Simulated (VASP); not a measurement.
Input of a VASP 6.6.1 run:

Contents of INCAR:

```
PREC = Accurate ; ENCUT = 520
EDIFF = 1E-6 ; ISMEAR = 0
SIGMA = 0.05 ; LREAL = False
LASPH = True ; NELM = 80
ALGO = Normal ; ISIF = 2
LWAVE = False ; LCHARG = False
GGA = CA ; IBRION = 2
NSW = 80 ; EDIFFG = -0.005
```

KPOINTS

```
regular mesh
0
Gamma
  12 12 12
```

Contents of POSCAR:

```
Ge
1.0
   -0.0129126518      2.8236998482      2.8236998482
    2.8236998482     -0.0129126518      2.8236998482
    2.8236998482      2.8236998482     -0.0129126518
Ge
2
Direct
    0.0000000000      0.0000000000      0.0000000000
    0.2500000000      0.2500000000      0.2500000000
```

Potentials or basis: VASP PAW LDA potentials, release 64 (Ge_d).

Launch:

```bash
$ cat potpaw_LDA.64/Ge_d/POTCAR > POTCAR
$ mpirun -np 1 vasp_std > vasp.out
```

Problem. Predict the band gap on the k mesh.

Solution. 0.01 eV (least direct gap 0.06 eV).

Problem. What does it give for the energy gained by relaxing?

Solution. 0.1 meV/atom.

Final structure:
```xyz
2
Lattice="-0.0129 2.8237 2.8237 2.8237 -0.0129 2.8237 2.8237 2.8237 -0.0129" Properties=species:S:1:pos:R:3 pbc="T T T"
Ge    5.6327    5.6327    5.6327
Ge    1.4105    1.4105    1.4105
```

A k mesh can miss the band edges.

Time and hardware: the LDA relaxation behind this (2 atoms in its input) took 79 s (wall time) on one MPI rank of AMD EPYC 9R45 (Zen 5). The host was shared with other jobs.
